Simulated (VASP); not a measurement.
# Ho2O (Fd-3m) in VASP: relaxation of cell and atoms with PBE

Aim: the relaxation of cell and atoms of Ho2O with PBE.

Everything below comes from runs of VASP 6.6.1. Logs are shortened: lines on timing, memory, paths and dates and some standing lists are left out, and cuts for length are marked.

## (1) The cell of the first run

Symmetry: Fd-3m, No. 227, cubic system. The conventional cell has a = 7.690 Å, b = 7.690 Å, c = 7.690 Å, α = 90.00°, β = 90.00°, γ = 90.00°. Within 3.6 Å of Ho (site symmetry -3m) lie 6 Ho at 2.72 Å and 6 O at 3.19 Å. Within 4.2 Å of O (site symmetry -43m) lie 12 Ho at 3.19 Å and 4 O at 3.33 Å.

The cell was generated, and may not be a known phase.

## (2) Relaxation of cell and atoms, PBE

File INCAR:

```
ALGO = Normal
EDIFF = 1E-7
EDIFFG = -0.08
ENCUT = 600
GGA = PE
GGA_COMPAT = False
IBRION = 2
ISIF = 3
ISMEAR = 0
LASPH = True
LCHARG = False
LMAXMIX = 6
LREAL = False
LWAVE = False
NELM = 200
NELMIN = 4
NSW = 36
PREC = Accurate
SIGMA = 0.2
```

File KPOINTS:

```
k-points
0
Gamma
  4 4 4
```

File POSCAR:

```
Ho2O
1.0
    0.0000000000      3.8449083200      3.8449083200
    3.8449083200      0.0000000000      3.8449083200
    3.8449083200      3.8449083200      0.0000000000
Ho O
4 2
Direct
    0.1250000000      0.1250000000      0.1250000000
    0.6250000000      0.1250000000      0.1250000000
    0.1250000000      0.6250000000      0.1250000000
    0.1250000000      0.1250000000      0.6250000000
    0.7500000000      0.7500000000      0.7500000000
    0.5000000000      0.5000000000      0.5000000000
```

Potentials or basis: VASP PAW PBE potentials, release 64 (Ho_3, O), 4f in core.

Launch:

```
> cat potpaw_PBE.64/Ho_3/POTCAR potpaw_PBE.64/O/POTCAR > POTCAR
> mpirun -np 1 vasp_std > vasp.out
```

OUTCAR:

```text
EDIFF = 1E-7
   EDIFFG = -0.08
   ENCUT = 600
   GGA = PE
   IBRION = 2
   ISIF = 3
   ISMEAR = 0
   LASPH = True
   LREAL = False
   NELM = 200
   NELMIN = 4
   NSW = 36
   PREC = Accurate

 ion  position               nearest neighbor table
   1  0.125  0.125  0.125-   2 2.72   3 2.72   4 2.72   4 2.72   3 2.72   2 2.72
   2  0.625  0.125  0.125-   1 2.72   4 2.72   3 2.72   1 2.72   3 2.72   4 2.72
   3  0.125  0.625  0.125-   1 2.72   4 2.72   1 2.72   2 2.72   4 2.72   2 2.72
   4  0.125  0.125  0.625-   1 2.72   1 2.72   2 2.72   3 2.72   3 2.72   2 2.72
   5  0.750  0.750  0.750-
   6  0.500  0.500  0.500-

  LATTYP: Found a face centered cubic cell.
 ALAT       =     7.6898166400

  Lattice vectors:

 A1 = (   0.0000000000,   3.8449083200,   3.8449083200)
 A2 = (   3.8449083200,   0.0000000000,   3.8449083200)
 A3 = (   3.8449083200,   3.8449083200,   0.0000000000)

Analysis of symmetry for initial positions (statically):
=====================================================================
 Subroutine PRICEL returns:
 Original cell was already a primitive cell.

 Routine SETGRP: Setting up the symmetry group for a
 face centered cubic supercell.

 Subroutine GETGRP returns: Found 48 space group operations
 (whereof 24 operations were pure point group operations)
 out of a pool of 48 trial point group operations.

The static configuration has the point symmetry T_d .
 The point group associated with its full space group is O_h .

Analysis of symmetry for dynamics (positions and initial velocities):
=====================================================================
 Subroutine PRICEL returns:
 Original cell was already a primitive cell.

 Routine SETGRP: Setting up the symmetry group for a
 face centered cubic supercell.

 Subroutine GETGRP returns: Found 48 space group operations
 (whereof 24 operations were pure point group operations)
 out of a pool of 48 trial point group operations.

The dynamic configuration has the point symmetry T_d .
 The point group associated with its full space group is O_h .

 Subroutine INISYM returns: Found 48 space group operations
 (whereof 24 operations are pure point group operations),
 and found     1 'primitive' translations

----------------------------------------------------------------------------------------

                                     Primitive cell

  volume of cell :     113.6810

  direct lattice vectors                    reciprocal lattice vectors
     0.000000000  3.844908320  3.844908320    -0.130042112  0.130042112  0.130042112
     3.844908320  0.000000000  3.844908320     0.130042112 -0.130042112  0.130042112
     3.844908320  3.844908320  0.000000000     0.130042112  0.130042112 -0.130042112

  length of vectors
     5.437521492  5.437521492  5.437521492     0.225239546  0.225239546  0.225239546

  position of ions in fractional coordinates (direct lattice)
     0.125000000  0.125000000  0.125000000
     0.625000000  0.125000000  0.125000000
     0.125000000  0.625000000  0.125000000
     0.125000000  0.125000000  0.625000000
     0.750000000  0.750000000  0.750000000
     0.500000000  0.500000000  0.500000000

  ion indices of the primitive-cell ions
   primitive index   ion index
                 1           1
                 2           2
                 3           3
                 4           4
                 5           5
                 6           6

----------------------------------------------------------------------------------------

 KPOINTS: k-points

Automatic generation of k-mesh.
 Grid dimensions read from file:
[... 71 lines left out ...]
  Thomas-Fermi vector in A             =   2.363108
   LORBIT       =      0    0 simple, 1 ext, 2 COOP (PROOUT), +10 PAW based schemes
   GGA     = PE    functional components
   LHFCALC =     F    Hartree Fock is set to
   AEXX    =    0.0000 exact exchange contribution
   IVDW    =     0    specifies the selected vdW correction
   LEPSILON=     F    determine dielectric tensor
   LRPA    =     F    only Hartree local field effects (RPA)
 conjugate gradient relaxation of ions
 non-spin polarized calculation
 Gauss-broadening in eV      SIGMA  =   0.20
  energy-cutoff  :      600.00
  volume of cell :      113.68
 maximum number of plane-waves:      3828
 NGX is ok and might be reduce to    48
   NGX = 21   NGY = 21   NGZ = 21

--------------------------------------- Ionic step        1  -------------------------------------------

 number of electron      47.9999998 magnetization

 Free energy of the ion-electron system (eV)
  ---------------------------------------------------
  ext. energy  EPLUGINS =         0.00000000
  ---------------------------------------------------
  free energy    TOTEN  =       -22.30730058 eV

  energy without entropy =      -22.23676052  energy(sigma->0) =      -22.27203055

 E-fermi :   3.9640     XC(G=0): -10.6929

 val. band max:        3.9473654226   @ k =   0.2500   0.2500   0.0000
 cond. band min:       3.9899789909   @ k =   0.5000   0.2500   0.0000
 fundamental gap:      0.0426135683
 Fermi energy:         3.9640376326

 k-point     1 :       0.0000    0.0000    0.0000
  band No.  band energies     occupation
      1     -22.9010      2.00000
      2     -21.2146      2.00000
      3     -21.2146      2.00000
      4     -21.2146      2.00000
      5     -20.6321      2.00000
      6     -20.6321      2.00000
[... 237 lines left out ...]
     27       5.2066      0.00000
     28       5.2066      0.00000

------------------------ aborting loop because EDIFF is reached ----------------------------------------

  FORCE on cell =-STRESS in cart. coord.  units (eV):
  Direction    XX          YY          ZZ          XY          YZ          ZX
  --------------------------------------------------------------------------------------
  -------------------------------------------------------------------------------------
  Total       10.7610613     10.7610613     10.7610613      0.0000000      0.0000000     -0.0000000
  in kB      151.6623306    151.6623306    151.6623306      0.0000000      0.0000000     -0.0000000
  external PRESSURE =     151.6623306 kB  Pullay stress =       0.0000000 kB

 VOLUME and BASIS-vectors are now :
 -----------------------------------------------------------------------------
  energy-cutoff  :      600.00
  volume of cell :      113.68
      direct lattice vectors                 reciprocal lattice vectors
     0.000000000  3.844908320  3.844908320    -0.130042112  0.130042112  0.130042112
     3.844908320  0.000000000  3.844908320     0.130042112 -0.130042112  0.130042112
     3.844908320  3.844908320  0.000000000     0.130042112  0.130042112 -0.130042112

 POSITION                                       TOTAL-FORCE (eV/Angst)
 -----------------------------------------------------------------------------------
      0.96123      0.96123      0.96123        -0.000000      0.000000      0.000000
      0.96123      2.88368      2.88368        -0.000000      0.000000      0.000000
      2.88368      0.96123      2.88368        -0.000000      0.000000      0.000000
      2.88368      2.88368      0.96123        -0.000000      0.000000      0.000000
      5.76736      5.76736      5.76736         0.000000      0.000000      0.000000
      3.84491      3.84491      3.84491        -0.000000     -0.000000     -0.000000
 -----------------------------------------------------------------------------------
    total drift:                                0.000000      0.000000      0.000000

  FREE ENERGIE OF THE ION-ELECTRON SYSTEM (eV)
  ---------------------------------------------------
  free  energy   TOTEN  =       -22.3073005822 eV

  energy  without entropy=      -22.2367605172  energy(sigma->0) =      -22.27203055

--------------------------------------- Ionic step        2  -------------------------------------------

 number of electron      48.0000003 magnetization

 Free energy of the ion-electron system (eV)
  ---------------------------------------------------
  ext. energy  EPLUGINS =         0.00000000
  ---------------------------------------------------
  free energy    TOTEN  =       -23.61368655 eV

  energy without entropy =      -23.53883597  energy(sigma->0) =      -23.57626126

 E-fermi :   2.3873     XC(G=0):  -9.5785

 val. band max:        2.3632750303   @ k =   0.5000   0.2500   0.0000
 cond. band min:       2.3941068320   @ k =   0.0000   0.0000   0.0000
 fundamental gap:      0.0308318018
 Fermi energy:         2.3872659180

 k-point     1 :       0.0000    0.0000    0.0000
  band No.  band energies     occupation
      1     -23.3214      2.00000
      2     -22.4780      2.00000
      3     -22.4780      2.00000
      4     -22.4780      2.00000
      5     -22.2042      2.00000
      6     -22.2042      2.00000
[... 237 lines left out ...]
     27       3.4562      0.00000
     28       3.4562      0.00000

------------------------ aborting loop because EDIFF is reached ----------------------------------------

  FORCE on cell =-STRESS in cart. coord.  units (eV):
  Direction    XX          YY          ZZ          XY          YZ          ZX
  --------------------------------------------------------------------------------------
  -------------------------------------------------------------------------------------
  Total        0.4621874      0.4621874      0.4621874     -0.0000000      0.0000000      0.0000000
  in kB        5.0783553      5.0783553      5.0783553     -0.0000000      0.0000000      0.0000000
  external PRESSURE =       5.0783553 kB  Pullay stress =       0.0000000 kB

 VOLUME and BASIS-vectors are now :
 -----------------------------------------------------------------------------
  energy-cutoff  :      600.00
  volume of cell :      145.82
      direct lattice vectors                 reciprocal lattice vectors
     0.000000000  4.177583987  4.177583987    -0.119686403  0.119686403  0.119686403
     4.177583987  0.000000000  4.177583987     0.119686403 -0.119686403  0.119686403
     4.177583987  4.177583987 -0.000000000     0.119686403  0.119686403 -0.119686403

 POSITION                                       TOTAL-FORCE (eV/Angst)
 -----------------------------------------------------------------------------------
      1.04440      1.04440      1.04440        -0.000000     -0.000000     -0.000000
      1.04440      3.13319      3.13319        -0.000000     -0.000000     -0.000000
      3.13319      1.04440      3.13319        -0.000000     -0.000000     -0.000000
      3.13319      3.13319      1.04440        -0.000000     -0.000000     -0.000000
      6.26638      6.26638      6.26638         0.000000      0.000000      0.000000
      4.17758      4.17758      4.17758         0.000000     -0.000000     -0.000000
 -----------------------------------------------------------------------------------
    total drift:                                0.000000      0.000000      0.000000

  FREE ENERGIE OF THE ION-ELECTRON SYSTEM (eV)
  ---------------------------------------------------
  free  energy   TOTEN  =       -23.6136865506 eV

  energy  without entropy=      -23.5388359731  energy(sigma->0) =      -23.57626126

 reached required accuracy - stopping structural energy minimisation
```

Run time: 2.9 min. Hardware: 1 thread of Intel Xeon Platinum 8259CL at 2.50GHz (Skylake/Cascade Lake), shared host; peak memory 0.33 GiB.

What came out:

```yaml
Free_energy: -23.6137 eV
Relaxed_volume: 24.30 Å³/atom
Relaxed_cell: a = 5.908 Å, b = 5.908 Å, c = 5.908 Å, α = 60.00°, β = 60.00°, γ = 60.00°
Space_group_after_relaxing_to_0.1_Å: Fd-3m (No. 227)
Energy_gained_by_relaxing: 217.7 meV/atom
Ionic_steps: 2
Pressure_after_relaxing: 0.5 GPa
Band_gap_on_the_k_mesh: zero (bands 24 and 25 overlap by 2.15 eV)
```

Step by step:
```
step  energy change (eV)  largest force (eV/Å)  pressure (GPa)  volume (Å³)
   1              0.0000                0.0000           15.17       113.68
   2             -1.3064                0.0000            0.51       145.82
```

Final structure:
```
Ho O
1.0
     0.00000    4.17758    4.17758
     4.17758    0.00000    4.17758
     4.17758    4.17758    0.00000
Ho O
4 2
Direct
  0.12500 0.12500 0.12500
  0.62500 0.12500 0.12500
  0.12500 0.62500 0.12500
  0.12500 0.12500 0.62500
  0.75000 0.75000 0.75000
  0.50000 0.50000 0.50000
```

Caveat: the volume moved by over 15 % at a fixed basis, so the end points are rough; spin-orbit coupling is left out, which moves the levels of the heavy elements; the 4f electrons are frozen in the core, so they carry no moment and show no levels; the run has no spin polarisation. With open d or f shells a metallic result of PBE can be an artefact of self-interaction; +U or a hybrid may open a gap.

The gap in the log of VASP goes by the Fermi energy; the results here count the filled bands.